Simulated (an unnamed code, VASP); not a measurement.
# La2Ta in VASP and in the unnamed code

```xyz
3
Lattice="2.5403 1.4666 4.2637 -2.5403 1.4666 4.2637 0.0000 -2.9333 4.2637" Properties=species:S:1:pos:R:3 pbc="T T T"
La    0.0000    0.0000    3.2073
La    0.0000    0.0000    9.5839
Ta    0.0000    0.0000    0.0000
```

Alike in both runs: functional PBE; k mesh 5 × 5 × 5; occupations gaussian, width 0.2 eV; no spin polarisation.

The unnamed code relaxed the structure, and its values are those at the end. VASP's run is a single point on that final structure, the one shown.

|  | VASP | unnamed code |
| --- | --- | --- |
| version | VASP 6.6.1 | unnamed code |
| potentials or method | VASP PAW PBE potentials, release 64 (La, Ta_pv) | scalar-relativistic, plane waves, PAW |
| plane-wave cutoff (eV) | 520 | 420 |
| valence electrons in the cell | 33 | 35 |

|  | VASP | unnamed code | unnamed code less VASP |
| --- | --- | --- | --- |
| gap on the k mesh at the Fermi level (eV) | none | none | - |
| pressure (GPa) | 0.5 | 0.4 | -0.07 |
| rms of the force components (eV/Å) | 0.022 | 0.021 | -0.0003 |

A gap of «none» marks a metal or a gap that the smearing closes. VASP's potentials hold 33 valence electrons a cell and the unnamed code's 35, so a difference there can come from the potentials and not from the codes.

Neither program's run includes spin-orbit coupling.

How long it took:

- unnamed code: 23 s of wall time on 1 thread of an Arm Neoverse V1, started by `dft run input.yaml --threads 1 --pin off --max-ram 2560MiB --backend cpu --events-out ev --progress --plain --runs-dir out`.

Each time is that of a single run on a shared host, so it is rough. The unnamed code's time covers its whole relaxation, of 6 steps. The unnamed code was a development build. These times show the scale of the cost.
